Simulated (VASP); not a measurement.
## HfO2: single point with r2SCAN

Crystal: HfO2.

```
CELL_PARAMETERS angstrom
0.00000 2.52553 2.55750
2.58947 0.00000 2.55750
2.58947 2.52553 0.00000
ATOMIC_POSITIONS crystal
Hf 0.00000 0.00000 0.00000
O 0.25000 0.25000 0.25000
O 0.75000 0.75000 0.75000
```

This cell differs from its parent crystal: strain +0.0125 x Voigt [1, -1, 0, 0, 0, 0].

```yaml
Program: VASP 6.6.1
Task: single point
Functional: r2SCAN
Potentials_or_basis: VASP PAW PBE potentials, release 64 (Hf_pv, O)
Cutoff: 520 eV
k_mesh: 8 × 8 × 8
Occupations: gaussian, width 0.05 eV
Spin: no spin polarisation
```

The pressure is -12.0 GPa and the band gap on the k mesh is 4.05 eV (least direct gap 4.06 eV).

Stress tensor (GPa, compression positive):
```
-18.01   0.00   0.00
  0.00  -6.02   0.00
  0.00   0.00 -12.02
```

Levels at points of the mesh, in eV from the valence-band top:
```tsv
k point	band 7	band 8	band 9	band 10	band 11	band 12	band 13	band 14	band 15	band 16
(0.00, 0.00, 0.00)	-5.41	-5.40	-0.93	-0.76	-0.59	4.07	4.28	6.13	10.49	10.51
(0.50, 0.00, 0.00)	-4.31	-3.16	-2.89	-2.02	-1.98	4.80	4.90	7.08	9.37	9.50
(0.50, 0.50, 0.00)	-3.73	-3.58	-1.87	-1.42	-0.14	4.05	5.74	6.78	8.18	8.39
(0.50, 0.00, 0.50)	-3.70	-3.63	-1.81	-1.59	0.00	4.06	5.72	6.96	8.31	8.41
(0.00, 0.50, 0.50)	-3.68	-3.60	-1.70	-1.47	-0.27	4.07	5.72	6.59	8.16	8.26
```

It took 3.3 min on 1 thread of AMD EPYC 9R45 96-Core Processor (Zen 5), with other jobs on the host, peak memory 0.17 GiB.

Caveat: the cell differs from its parent crystal (strain +0.0125 x Voigt [1, -1, 0, 0, 0, 0]); the stress differs along the axes, from -18 to -6 GPa; the PAW data sets were made with another functional, which shifts forces and pressure a little; spin-orbit coupling is left out, which moves the levels of the heavy elements. A k mesh can miss the band edges.
